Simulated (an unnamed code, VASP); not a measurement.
# Li2S in VASP and in the unnamed code

```
Li S
1.0
     0.00000    2.85282    2.85282
     2.85282    0.00000    2.85282
     2.85282    2.85282    0.00000
Li S
2 1
Direct
  0.25000 0.25000 0.25000
  0.75000 0.75000 0.75000
  0.00000 0.00000 0.00000
```

Alike in both runs: task relaxation of cell and atoms; functional PBE; dispersion D3(BJ); k mesh 8 × 8 × 8; occupations gaussian, width 0.02 eV; no spin polarisation.

```csv
,VASP,unnamed code
version,VASP 6.6.1,unnamed code
potentials or method,"VASP PAW PBE potentials, release 64 (Li_sv, S)","scalar-relativistic, plane waves, PAW"
plane-wave cutoff (eV),750,420
valence electrons in the cell,12,12
```

```csv
,VASP,unnamed code,unnamed code less VASP
"gap on the k mesh at the Fermi level, each at its own relaxed structure (eV)",3.34,3.34,+0.003
relaxed volume (Å³/atom),14.36,14.39,+0.033
relaxed length of the cell vector where the two differ most in proportion (Å),3.935,3.938,+0.0030
```

Time and hardware:

- unnamed code: 4.1 s of wall time on 1 thread of an Arm Neoverse V2, started by `dft run input.yaml --threads 1 --pin off --max-ram 2560MiB --backend cpu --events-out ev --progress --plain --runs-dir out`.

Each run was timed once on a shared host, so it is rough. The unnamed code's time covers its whole relaxation, of 5 steps. The unnamed code was a development build. These times show the scale of the cost.
